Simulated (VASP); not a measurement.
Sb:

```xyz
1
Lattice="3.2100 0.0000 0.0000 0.0000 3.2100 0.0000 0.0000 0.0000 3.2100" Properties=species:S:1:pos:R:3 pbc="T T T"
Sb    0.0000    0.0000    0.0000
```

This isn't the form of Sb at room conditions, which is rhombohedral.

```yaml
Program: VASP 6.6.1
Task: relaxation of cell and atoms
Functional: PBEsol
Potentials_or_basis: VASP PAW PBE potentials, release 64 (Sb)
Cutoff: 500 eV
k_mesh: 14 × 14 × 14
Occupations: gaussian, width 0.1 eV
Spin: no spin polarisation
```

At the start: pressure -6.4 GPa; volume 33.08 Å³/atom.

**Question.** How do energy, volume and symmetry change on relaxing?

**Answer.** Over 3 steps the energy falls by 97.4 meV/atom and the volume is 28.75 Å³/atom (-13.1 %); space group Pm-3m (No. 221, to 0.1 Å) before and after.

Step by step:
```tsv
step	energy change (eV)	largest force (eV/Å)	pressure (GPa)	volume (Å³)
1	0.0000	0.0000	-6.38	33.08
2	-0.0789	0.0000	3.95	27.16
3	-0.0974	0.0000	-0.01	28.75
```

Final structure:
```
CELL_PARAMETERS angstrom
3.06356 0.00000 0.00000
0.00000 3.06356 0.00000
0.00000 0.00000 3.06356
ATOMIC_POSITIONS crystal
Sb 0.00000 0.00000 0.00000
```

Caveat: the PAW data sets were made with another functional, which shifts forces and pressure a little; an odd number of electrons without spin polarisation forces a metal; a magnetic or distorted state may lie lower.

The PBEsol cell relaxation behind this took 27 s of wall time on one MPI rank of Intel Xeon 8481C. Command: `mpirun -np 1 vasp_std > vasp.out`. The host was shared with other jobs, which can slow a run.
